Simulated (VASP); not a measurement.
Runs of VASP 6.6.1 on AlGaN2. The structure is that of space group P-4m2 (No. 115), or close to it. The cells are those of the table. 

```tsv
cell	gap on the mesh (eV)	pressure (GPa)	largest force (eV/Å)
a = 3.047, b = 3.047, c = 4.424 Å, 4 atoms	3.14	(d)	0.24
a = 3.235, b = 3.235, c = 4.490 Å, 4 atoms	2.35	(b)	0.12
a = 3.094, b = 3.094, c = 4.357 Å, 4 atoms	3.21	5.1	0.17
a = 3.141, b = 3.141, c = 4.557 Å, 4 atoms	2.60	(a)	0.21
a = 3.188, b = 3.188, c = 4.490 Å, 4 atoms	2.54	-11.9	0.16
a = 3.235, b = 3.235, c = 4.357 Å, 4 atoms	2.59	(c)	0.08
```

Alike in all rows: task single point; level LDA; potentials or basis VASP PAW LDA potentials, release 64 (Al, Ga_d, N); no spin polarisation; k mesh 8 × 8 × 6; cutoff (eV) 600; smearing gaussian 0.05 eV.

Fill in the values left out.

(a) -9.5; (b) -16.2; (c) -12.0; (d) 8.8.

Caveats: the cell stands under tension (at least some runs); the cell stands under pressure (at least some runs); the stress differs along the axes, from -14 to -8 GPa (at least some runs).

A k mesh can miss the band edges, and the runs leave out spin-orbit coupling on Ga.

Time and hardware: 6 timed runs behind this (LDA single point; inputs of 4 atoms) took 32 s to 1.7 min of wall time each (median 64 s), on one MPI rank of Intel Xeon (Emerald Rapids) or Intel Xeon 8481C. Launch command: `mpirun -np 1 vasp_std > vasp.out`. The hosts were shared with other jobs.
